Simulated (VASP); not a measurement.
# Mg32HO32 (a cell with a defect) in VASP: a series of runs

The runs below take Mg32HO32 (a cell with a defect) through single point, relaxation of the atoms, with PBEsol, HSE06.

Everything below comes from runs of VASP 6.6.1. Logs are shortened: lines on timing, memory, paths and dates and some standing lists are left out, and cuts for length are marked.

### Step 1. The cell of the first run

The cell holds a defect, 65 atoms: a = 8.429 Å, b = 8.429 Å, c = 8.429 Å, α = 90.00°, β = 90.00°, γ = 90.00°.

### Step 2. Single point, PBEsol

The input, INCAR:

```
SYSTEM = Mg32HO32
PREC     = Accurate       ! precision mode
ENCUT    = 520            ! plane-wave cutoff, eV
EDIFF    = 1E-6           ! SCF threshold, eV
ISMEAR   = -1             ! smearing method
SIGMA    = 0.05           ! smearing width, eV
LREAL    = Auto         
LASPH    = .True.         ! aspherical terms in the spheres
NELM     = 120            ! most SCF steps
ALGO     = Normal         ! electronic algorithm
ISIF     = 2              ! what is computed and relaxed
LWAVE    = .False.        ! write WAVECAR
LCHARG   = .False.        ! write CHGCAR
GGA      = PS             ! functional
NBANDS   = 166            ! bands
NELECT   = 256.0        
ISYM     = -1           
GGA_COMPAT= .False.
```

The input, KPOINTS:

```
explicit points
1
Reciprocal
  0.25000000   0.25000000   0.25000000 1
```

The input, POSCAR:

```
Mg32HO32
1.0
    8.4288080000      0.0000000000      0.0000000000
    0.0000000000      8.4288080000      0.0000000000
    0.0000000000      0.0000000000      8.4288080000
O Mg H
32 32 1
Direct
    0.2473830000      0.9980830000      0.9949110000
    0.2470920000      0.9969640000      0.4958440000
    0.2497630000      0.4981110000      0.9925680000
    0.2474980000      0.4967700000      0.4945330000
    0.7464470000      0.9969270000      0.9951660000
    0.7456400000      0.9962950000      0.4966790000
    0.7477750000      0.4967570000      0.9947720000
    0.7414330000      0.4965330000      0.5009220000
    0.9976940000      0.2477890000      0.9949120000
    0.9965620000      0.2475050000      0.4958560000
    0.9965450000      0.7468260000      0.9951480000
    0.9958820000      0.7460480000      0.4966700000
    0.4977220000      0.2501400000      0.9925830000
    0.4963680000      0.2479040000      0.4945450000
    0.4963710000      0.7481460000      0.9947640000
    0.4960860000      0.7418980000      0.5008330000
    0.9964980000      0.9969050000      0.2457870000
    0.9964490000      0.9968370000      0.7455260000
    0.9964740000      0.4971880000      0.2458290000
    0.0013860000      0.4972140000      0.7454980000
    0.4967860000      0.9968770000      0.2458110000
    0.4968220000      0.0017260000      0.7455030000
    0.4968230000      0.4972100000      0.2410540000
    0.4980570000      0.4984560000      0.7440790000
    0.2473890000      0.2477940000      0.2446170000
    0.2497590000      0.2501500000      0.7445900000
    0.2471100000      0.7468390000      0.2457300000
    0.2474800000      0.7481810000      0.7459260000
    0.7464480000      0.2475070000      0.2457550000
    0.7478030000      0.2478830000      0.7459460000
    0.7456410000      0.7460430000      0.2463770000
    0.7412570000      0.7416380000      0.7461020000
    0.9969230000      0.9973180000      0.9964510000
    0.9961400000      0.9965540000      0.4948670000
    0.9995240000      0.4973230000      0.9979960000
    0.9974600000      0.4969630000      0.4937050000
    0.4969370000      0.9998920000      0.9979710000
    0.4965480000      0.9978380000      0.4937060000
    0.4985620000      0.4989470000      0.0010690000
    0.2474400000      0.2478220000      0.9948910000
    0.2457740000      0.2461790000      0.4942870000
    0.2457880000      0.7483800000      0.9965210000
    0.2461380000      0.7473580000      0.4953110000
    0.7479920000      0.2461720000      0.9965410000
    0.7469440000      0.2465500000      0.4953450000
    0.7469470000      0.7473300000      0.9961520000
    0.7456570000      0.7460860000      0.4965910000
    0.2458610000      0.9973210000      0.2453760000
    0.2443470000      0.9998780000      0.7453600000
    0.2443700000      0.4973150000      0.2428440000
    0.2412600000      0.4989600000      0.7437180000
    0.7474100000      0.9965530000      0.2461530000
    0.7485510000      0.9978690000      0.7457320000
    0.7485590000      0.4969660000      0.2448710000
    0.7683030000      0.4904190000      0.7522250000
    0.9969210000      0.2462590000      0.2453810000
    0.9994990000      0.2447170000      0.7453740000
    0.9961480000      0.7478270000      0.2461420000
    0.9974900000      0.7489620000      0.7457180000
    0.4969170000      0.2447610000      0.2428530000
    0.4985600000      0.2416480000      0.7437310000
    0.4965660000      0.7489680000      0.2448670000
    0.4900340000      0.7685680000      0.7521580000
    0.4901270000      0.4905690000      0.4743660000
    0.5664310000      0.5664950000      0.6768690000
```

Potentials or basis: VASP PAW PBE potentials, release 64 (O, Mg, H).

Run with:

```bash
$ cat potpaw_PBE.64/O/POTCAR potpaw_PBE.64/Mg/POTCAR potpaw_PBE.64/H/POTCAR > POTCAR
$ mpirun -np 1 vasp_std > vasp.out
```

OUTCAR:

```text
SYSTEM = Mg32HO32
   PREC = Accurate
   ENCUT = 520
   EDIFF = 1E-6
   ISMEAR = -1
   LREAL = Auto
   LASPH = .True.
   NELM = 120
   ISIF = 2
   GGA = PS
   NELECT = 256.0
   ISYM = -1

 ion  position               nearest neighbor table
   1  0.247  0.998  0.995-  49 2.10  37 2.10  42 2.10  40 2.11  33 2.11  48 2.11
   2  0.247  0.997  0.496-  41 2.10  38 2.10  49 2.10  43 2.10  48 2.11  34 2.12
   3  0.250  0.498  0.993-  39 2.10  51 2.10  35 2.11  40 2.11  42 2.11  50 2.11
   4  0.247  0.497  0.495-  64 2.05  51 2.10  36 2.11  43 2.11  41 2.11  50 2.12
   5  0.746  0.997  0.995-  44 2.10  53 2.10  37 2.10  46 2.10  33 2.11  52 2.12
   6  0.746  0.996  0.497-  53 2.10  38 2.10  47 2.11  45 2.11  34 2.11  52 2.11
[... 15 lines left out ...]
  22  0.497  0.002  0.746-  63 1.97  61 2.02  53 2.12  38 2.12  37 2.13  49 2.13
  23  0.497  0.497  0.241-  64 1.97  39 2.02  54 2.12  62 2.12  60 2.13  50 2.13
  24  0.498  0.498  0.744-  65 0.99  51 2.16  61 2.16  39 2.17  64 2.28  63 2.28  55 2.28
  25  0.247  0.248  0.245-  50 2.10  60 2.10  41 2.10  40 2.10  56 2.11  48 2.11
  26  0.250  0.250  0.745-  61 2.10  51 2.10  57 2.11  40 2.11  49 2.11  41 2.11
  27  0.247  0.747  0.246-  42 2.10  62 2.10  50 2.10  43 2.10  48 2.11  58 2.12
  28  0.247  0.748  0.746-  63 2.05  51 2.10  59 2.11  42 2.11  43 2.11  49 2.12
  29  0.746  0.248  0.246-  44 2.10  54 2.10  60 2.10  45 2.10  56 2.11  52 2.12
  30  0.748  0.248  0.746-  55 2.05  61 2.10  53 2.11  44 2.11  45 2.11  57 2.12
  31  0.746  0.746  0.246-  62 2.10  54 2.10  47 2.11  46 2.11  58 2.11  52 2.11
  32  0.741  0.742  0.746-  47 2.10  46 2.11  63 2.13  55 2.13  53 2.16  59 2.16
  33  0.997  0.997  0.996-  17 2.10   1 2.11   9 2.11   5 2.11  11 2.11  18 2.12  44 2.97  42 2.97
                            48 2.97  56 2.97  57 2.97  49 2.97  59 2.97  53 2.97  58 2.98  52 2.98
  34  0.996  0.997  0.495-  17 2.10   6 2.11  12 2.11  18 2.11  10 2.12   2 2.12  52 2.96  58 2.96
                            59 2.97  53 2.97  57 2.97  49 2.97  56 2.98  45 2.98  43 2.98  48 2.98
  35  1.000  0.497  0.998-  19 2.09  11 2.10   9 2.10   3 2.11   7 2.12  20 2.13  55 2.84  50 2.92
                            51 2.96  42 2.96  40 2.96  54 2.97  56 2.97  58 2.97  46 3.00  44 3.00
  36  0.997  0.497  0.494-  19 2.09  12 2.10  10 2.10   4 2.11  20 2.12   8 2.16  55 2.91  51 2.94
                            54 2.97  50 2.97  58 2.97  56 2.97  43 2.97  41 2.97  45 2.99  47 2.99
  37  0.497  1.000  0.998-  21 2.09   5 2.10   1 2.10  13 2.11  15 2.12  22 2.13  63 2.85  60 2.92
[... 40 lines left out ...]
                            51 2.96  41 2.96  40 2.97  53 2.97  33 2.97  34 2.97  45 3.00  44 3.00
  58  0.996  0.748  0.246-  17 2.10  31 2.11  12 2.11  19 2.11  27 2.12  11 2.12  34 2.96  52 2.96
                            36 2.97  54 2.97  35 2.97  50 2.97  43 2.98  33 2.98  46 2.98  48 2.98
  59  0.997  0.749  0.746-  18 2.09  12 2.10  11 2.10  28 2.11  20 2.12  32 2.16  55 2.91  51 2.94
                            49 2.97  53 2.97  34 2.97  43 2.97  33 2.97  42 2.97  46 2.99  47 2.99
  60  0.497  0.245  0.243-  21 2.09  25 2.10  29 2.10  13 2.11  14 2.12  23 2.13  64 2.85  37 2.92
                            39 2.96  44 2.96  40 2.96  38 2.97  48 2.97  52 2.97  45 3.00  41 3.00
  61  0.499  0.242  0.744-  22 2.02  26 2.10  13 2.10  14 2.10  30 2.10  24 2.16  53 2.94  38 2.94
                            49 2.96  37 2.96  45 2.96  41 2.99  44 2.99  40 2.99  51 3.07  39 3.07
  62  0.497  0.749  0.245-  21 2.09  31 2.10  27 2.10  15 2.11  23 2.12  16 2.16  64 2.91  39 2.94
                            38 2.97  37 2.97  52 2.97  48 2.97  46 2.97  42 2.97  47 2.99  43 2.99
  63  0.490  0.769  0.752-  65 1.93  22 1.97  28 2.05  15 2.05  32 2.13  16 2.13  24 2.28  49 2.84
                            37 2.85  38 2.91  53 2.91  42 2.92  43 2.99  46 2.99  47 3.05  51 3.09
  64  0.490  0.491  0.474-  65 1.93  23 1.97   4 2.05  14 2.05   8 2.13  16 2.13  24 2.28  50 2.85
                            60 2.85  62 2.91  54 2.91  41 2.92  43 2.99  45 2.99  47 3.05  51 3.09
  65  0.566  0.566  0.677-  24 0.99  55 1.93  63 1.93  64 1.93

IMPORTANT INFORMATION: All symmetrisations will be switched off!
NOSYMM: (Re-)initialisation of all symmetry stuff for point group C_1.

----------------------------------------------------------------------------------------

                                     Primitive cell

  volume of cell :     598.8230

  direct lattice vectors                    reciprocal lattice vectors
     8.428808000  0.000000000  0.000000000     0.118640738  0.000000000  0.000000000
     0.000000000  8.428808000  0.000000000     0.000000000  0.118640738  0.000000000
     0.000000000  0.000000000  8.428808000     0.000000000  0.000000000  0.118640738

  length of vectors
     8.428808000  8.428808000  8.428808000     0.118640738  0.118640738  0.118640738

  position of ions in fractional coordinates (direct lattice)
     0.247383000  0.998083000  0.994911000
     0.247092000  0.996964000  0.495844000
     0.249763000  0.498111000  0.992568000
     0.247498000  0.496770000  0.494533000
     0.746447000  0.996927000  0.995166000
     0.745640000  0.996295000  0.496679000
[... 149 lines left out ...]
   ISTART =      0    job   : 0-new  1-cont  2-samecut
   ICHARG =      2    charge: 1-file 2-atom 10-const
   ISPIN  =      1    spin polarized calculation?
   LNONCOLLINEAR =      F non collinear calculations
   LSORBIT =      F    spin-orbit coupling
   LASPH  =      T    aspherical Exc in radial PAW
   ENCUT  =  520.0 eV  38.22 Ry    6.18 a.u.  15.67 15.67 15.67*2*pi/ulx,y,z
   NELM   =    120;   NELMIN=  2; NELMDL= -5     # of ELM steps
   EDIFF  = 0.1E-05   stopping-criterion for ELM
   LREAL  =      T    real-space projection
   EDIFFG = 0.1E-04   stopping-criterion for IOM
   NSW    =      0    number of steps for IOM
   IBRION =     -1    ionic relax: 0-MD 1-quasi-New 2-CG
   NFREE  =      0    steps in history (QN), initial steepest desc. (CG)
   ISIF   =      2    stress and relaxation
   ISYM   =     -1    0-nonsym 1-usesym 2-fastsym
   POTIM  = 0.5000    time-step for ionic-motion
   TEBEG  =    0.0;   TEEND  =   0.0 temperature during run
   PSTRESS=    0.0 pullay stress
   NELECT =     256.0000    total number of electrons
   NUPDOWN=      -1.0000    fix difference up-down
   EMIN   =  10.00;   EMAX   =-10.00  energy-range for DOS
   EFERMI =   0.00;   METHOD = LEGACY
   ISMEAR =    -1;   SIGMA  =   0.05  broadening in eV -4-tet -1-fermi 0-gaus
   EFERMI_NEDOS =   21; number of points for ismear=-14 and -15
   IALGO  =     38    algorithm
   IMIX   =      4    mixing-type and parameters
     AMIX     =   0.40;   BMIX     =  1.00
     AMIX_MAG =   1.60;   BMIX_MAG =  1.00
  volume/ion in A,a.u.               =       9.21        62.17
  Fermi-wavevector in a.u.,A,eV,Ry     =   1.233262  2.330527 20.693577  1.520935
  Thomas-Fermi vector in A             =   2.367999
   LORBIT       =      0    0 simple, 1 ext, 2 COOP (PROOUT), +10 PAW based schemes
   GGA     = PS    functional components
   LHFCALC =     F    Hartree Fock is set to
   AEXX    =    0.0000 exact exchange contribution
   IVDW    =     0    specifies the selected vdW correction
   LEPSILON=     F    determine dielectric tensor
   LRPA    =     F    only Hartree local field effects (RPA)
 non-spin polarized calculation
  energy-cutoff  :      520.00
  volume of cell :      598.82
 maximum number of plane-waves:     16125
 NGX is ok and might be reduce to    64

 number of electron     256.0000040 magnetization

 Free energy of the ion-electron system (eV)
  ---------------------------------------------------
  ext. energy  EPLUGINS =         0.00000000
  ---------------------------------------------------
  free energy    TOTEN  =      -407.44716149 eV

  energy without entropy =     -407.44716149  energy(sigma->0) =     -407.44716149

 E-fermi :   4.2616     XC(G=0): -11.2967

 val. band max:        2.9842700543   @ k =   0.2500   0.2500   0.2500
 cond. band min:       8.4763392776   @ k =   0.2500   0.2500   0.2500
 fundamental gap:      5.4920692233
 Fermi energy:         4.2615516338

 k-point     1 :       0.2500    0.2500    0.2500
  band No.  band energies     occupation
      1     -16.5899      2.00000
      2     -13.8850      2.00000
      3     -13.5649      2.00000
      4     -13.5597      2.00000
      5     -13.4445      2.00000
      6     -13.2413      2.00000
[... 132 lines left out ...]
    139      11.5252      0.00000
    140      11.7911      0.00000
 [bands above 140 left out]

------------------------ aborting loop because EDIFF is reached ----------------------------------------

  FORCE on cell =-STRESS in cart. coord.  units (eV):
  Direction    XX          YY          ZZ          XY          YZ          ZX
  --------------------------------------------------------------------------------------
  -------------------------------------------------------------------------------------
  Total       -5.2860028     -5.3266051     -5.3071523     -2.5442750      1.0853661      1.1028643
  in kB      -14.1429332    -14.2515664    -14.1995197     -6.8073198      2.9039447      2.9507620
  external PRESSURE =     -14.1980064 kB  Pullay stress =       0.0000000 kB

 VOLUME and BASIS-vectors are now :
 -----------------------------------------------------------------------------
  energy-cutoff  :      520.00
  volume of cell :      598.82
      direct lattice vectors                 reciprocal lattice vectors
     8.428808000  0.000000000  0.000000000     0.118640738  0.000000000  0.000000000
     0.000000000  8.428808000  0.000000000     0.000000000  0.118640738  0.000000000
     0.000000000  0.000000000  8.428808000     0.000000000  0.000000000  0.118640738

 POSITION                                       TOTAL-FORCE (eV/Angst)
 -----------------------------------------------------------------------------------
      2.08514      8.41265      8.38591        -0.001503     -0.001252     -0.000345
      2.08269      8.40322      4.17937         0.003355     -0.001861     -0.000661
      2.10520      4.19848      8.36617        -0.000495     -0.000659     -0.000611
      2.08611      4.18718      4.16832         0.004158      0.002521      0.003362
      6.29166      8.40291      8.38806         0.001326      0.000641     -0.000775
      6.28486      8.39758      4.18641         0.000522     -0.001383      0.003613
[... 57 lines left out ...]
      4.13119      4.13491      3.99834        -0.007368     -0.007215     -0.014645
      4.77434      4.77488      5.70520         0.087248      0.091259     -0.086391
 -----------------------------------------------------------------------------------
    total drift:                                0.039886      0.049206      0.085498

  FREE ENERGIE OF THE ION-ELECTRON SYSTEM (eV)
  ---------------------------------------------------
  free  energy   TOTEN  =      -407.4471614874 eV

  energy  without entropy=     -407.4471614874  energy(sigma->0) =     -407.44716149
```

It took 2.8 min on 1 thread of Intel Xeon 6975P-C (Granite Rapids), shared host; peak memory 0.58 GiB.

Results:

* Free energy: -407.4472 eV
* Largest force: 0.153 eV/Å

Forces on the atoms (eV/Å):
```
O   -0.002 -0.001  0.000
O    0.003 -0.002 -0.001
O    0.000 -0.001 -0.001
O    0.004  0.003  0.003
O    0.001  0.001 -0.001
O    0.001 -0.001  0.004
O   -0.002  0.002 -0.002
O   -0.009 -0.004  0.002
O   -0.003 -0.003 -0.001
O   -0.002  0.003 -0.001
O    0.000  0.002  0.000
O   -0.002  0.001  0.003
O    0.000  0.000 -0.001
O    0.002  0.004  0.003
O    0.002 -0.002 -0.003
O   -0.002 -0.009  0.005
O    0.001  0.002  0.000
O   -0.001  0.002  0.000
O   -0.001  0.003  0.001
O    0.000 -0.001  0.000
O    0.002 -0.001  0.002
O    0.000  0.001 -0.002
O    0.001  0.002 -0.005
O   -0.089 -0.089  0.087
O   -0.001 -0.002  0.000
O   -0.001  0.001 -0.006
O    0.001  0.001  0.002
O    0.001 -0.003 -0.002
O    0.002  0.002  0.002
O   -0.006  0.001  0.000
O    0.000  0.000  0.004
O   -0.007 -0.009 -0.001
Mg   0.001  0.001 -0.001
Mg   0.002  0.001  0.000
Mg   0.002  0.002 -0.003
Mg   0.004  0.000  0.003
Mg   0.001  0.001 -0.003
Mg  -0.001  0.005  0.003
Mg  -0.003 -0.003 -0.002
Mg   0.001  0.001  0.001
Mg   0.001  0.000  0.000
Mg   0.001  0.000  0.000
Mg  -0.004  0.001  0.001
Mg   0.000  0.001 -0.001
Mg   0.002 -0.005  0.000
Mg   0.001  0.001  0.005
Mg   0.008  0.006 -0.006
Mg   0.001  0.001  0.000
Mg   0.005  0.000  0.001
Mg   0.005 -0.001 -0.002
Mg  -0.003 -0.006  0.005
Mg   0.001  0.000 -0.001
Mg  -0.003  0.006  0.001
Mg  -0.003  0.000 -0.003
Mg   0.010 -0.007  0.004
Mg   0.002  0.000  0.000
Mg   0.001  0.006  0.001
Mg   0.001 -0.001  0.000
Mg   0.005 -0.004  0.002
Mg  -0.001  0.005 -0.002
Mg  -0.004 -0.003  0.005
Mg  -0.001 -0.004 -0.004
Mg  -0.006  0.010  0.004
Mg  -0.007 -0.007 -0.015
H    0.087  0.091 -0.086
```

Levels at points of the mesh, in eV from the Fermi level:
| k point | band 126 | band 127 | band 128 | band 129 | band 130 | band 131 |
| --- | --- | --- | --- | --- | --- | --- |
| (0.25, 0.25, 0.25) | -1.57 | -1.29 | -1.28 | 4.21 | 5.41 | 5.95 |

Caveat: the cell carries a net charge on a neutralising background, which shifts energy and pressure; the cell is charged against a uniform background, so pressure and absolute levels hang on convention; the PAW data sets were made with another functional, which shifts forces and pressure a little.

### Step 3. Single point, HSE06

POSCAR is that of step 2.

The input, INCAR.step1:

```
SYSTEM = Mg32HO32
ALGO = Normal
EDIFF = 1E-5
ENCUT = 520
GGA = PE
GGA_COMPAT = .False.
ISIF = 2
ISMEAR = -1
ISYM = -1
LASPH = .True.
LCHARG = .False.
LREAL = Auto
LWAVE = .True.
NBANDS = 166
NELECT = 256.0
NELM = 120
PREC = Accurate
SIGMA = 0.05
```

The input, INCAR.step2:

```
SYSTEM = Mg32HO32
ALGO = Normal
EDIFF = 1E-6
ENCUT = 520
GGA = PE
GGA_COMPAT = .False.
HFSCREEN = 0.2079
ISIF = 2
ISMEAR = -1
ISTART = 1
ISYM = -1
LASPH = .True.
LCHARG = .False.
LHFCALC = .True.
LREAL = Auto
LWAVE = .False.
NBANDS = 166
NELECT = 256.0
NELM = 120
PREC = Accurate
PRECFOCK = Fast
SIGMA = 0.05
```

KPOINTS is that of step 2.

Potentials or basis: VASP PAW PBE potentials, release 64 (O, Mg, H).

Run with:

```bash
$ cat potpaw_PBE.64/O/POTCAR potpaw_PBE.64/Mg/POTCAR potpaw_PBE.64/H/POTCAR > POTCAR
$ cp INCAR.step1 INCAR
$ mpirun -np 1 vasp_std > vasp.out
$ cp INCAR.step2 INCAR
$ mpirun -np 1 vasp_std > vasp.out
```

Run time: 13 min. Hardware: 1 thread of Intel Xeon 6975P-C (Granite Rapids), shared host; peak memory 0.8 GiB.

The run converged. Its results:

```
Free energy   : -462.7536 eV
Largest force : 0.775 eV/Å
```

Forces in eV/Å, atoms in the order of the input:
```
O    0.002  0.000  0.001
O    0.008  0.004  0.005
O   -0.003  0.002  0.005
O    0.026  0.003  0.011
O    0.001  0.006  0.001
O    0.002  0.004  0.007
O   -0.005  0.002 -0.019
O    0.010 -0.006 -0.015
O   -0.002  0.001  0.001
O    0.004  0.006  0.005
O    0.006  0.002  0.001
O    0.004  0.002  0.007
O    0.003 -0.003  0.005
O    0.003  0.025  0.011
O    0.003 -0.005 -0.020
O   -0.004  0.010 -0.012
O    0.004  0.004  0.003
O    0.006  0.008  0.002
O    0.005  0.005  0.001
O   -0.031 -0.002  0.005
O    0.005  0.006  0.001
O    0.000 -0.031  0.004
O    0.001  0.002  0.027
O    0.420  0.417 -0.408
O    0.002  0.002  0.003
O   -0.004 -0.002 -0.003
O    0.005  0.001  0.002
O    0.023 -0.006  0.002
O    0.002  0.006  0.002
O   -0.008  0.023  0.004
O    0.002  0.001  0.005
O    0.012  0.010  0.006
Mg  -0.002 -0.002 -0.003
Mg  -0.001 -0.001 -0.004
Mg   0.003  0.001  0.000
Mg   0.003 -0.002 -0.007
Mg   0.000  0.001  0.000
Mg  -0.002  0.004 -0.007
Mg  -0.009 -0.009  0.060
Mg  -0.003 -0.003 -0.001
Mg  -0.006 -0.006 -0.003
Mg  -0.006 -0.001  0.002
Mg  -0.003  0.004 -0.007
Mg  -0.001 -0.006  0.001
Mg   0.004 -0.003 -0.008
Mg   0.003  0.004 -0.002
Mg   0.009  0.006 -0.011
Mg  -0.003 -0.002 -0.002
Mg  -0.004  0.001 -0.002
Mg  -0.003 -0.001 -0.007
Mg  -0.069 -0.012  0.007
Mg   0.001 -0.002 -0.004
Mg   0.003  0.004 -0.002
Mg   0.002 -0.002 -0.007
Mg   0.061 -0.008  0.000
Mg  -0.001 -0.003 -0.002
Mg   0.002 -0.003 -0.003
Mg  -0.001 -0.001 -0.003
Mg   0.003  0.002 -0.001
Mg  -0.001 -0.003 -0.007
Mg  -0.010 -0.069  0.006
Mg  -0.003  0.001 -0.008
Mg  -0.007  0.062  0.001
Mg  -0.008 -0.008 -0.070
H   -0.453 -0.446  0.442
```

Levels at points of the mesh, in eV from the Fermi level:
```csv
k point,band 126,band 127,band 128,band 129,band 130,band 131
"(0.25, 0.25, 0.25)",-1.60,-1.31,-1.29,6.06,7.35,7.87
```

Caveat: the cell carries a net charge on a neutralising background, which shifts energy and pressure; the cell is charged against a uniform background, so pressure and absolute levels hang on convention; the PAW data sets were made with another functional, which shifts forces and pressure a little.

(Continued in part 2 of 2.)
